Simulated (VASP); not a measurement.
## AlN: single point with LDA

AlN, a slab with vacuum:

```
CELL_PARAMETERS angstrom
3.24500 0.00000 0.00000
-1.62250 2.81025 0.00000
0.00000 0.00000 28.00000
ATOMIC_POSITIONS crystal
Al 0.33333 0.66667 0.51020
N 0.66667 0.33333 0.48980
```

```json
{
  "Program": "VASP 6.6.1",
  "Task": "single point",
  "Functional": "LDA",
  "Potentials or basis": "VASP PAW LDA potentials, release 64 (Al, N)",
  "Cutoff": "520 eV",
  "k mesh": "9 × 9 × 1",
  "Occupations": "gaussian, width 0.02 eV",
  "Spin": "no spin polarisation"
}
```

```json
{
 "Largest force": "3.805 eV/Å",
 "Band gap on the k mesh": "1.64 eV (least direct gap 1.71 eV)"
}
```

Forces on the atoms (eV/Å):
```
Al   0.000  0.000 -3.805
N    0.000  0.000  3.805
```

Levels at points of the mesh, in eV from the valence-band top:
| k point | band 2 | band 3 | band 4 | band 5 | band 6 | band 7 |
| --- | --- | --- | --- | --- | --- | --- |
| (0.00, 0.00, 0.00) | -2.55 | -0.07 | -0.07 | 1.64 | 4.27 | 4.76 |

Wall time 55 s on 1 thread of Intel(R) Xeon(R) Processor (Emerald Rapids) (shared host), peak memory 0.27 GiB.
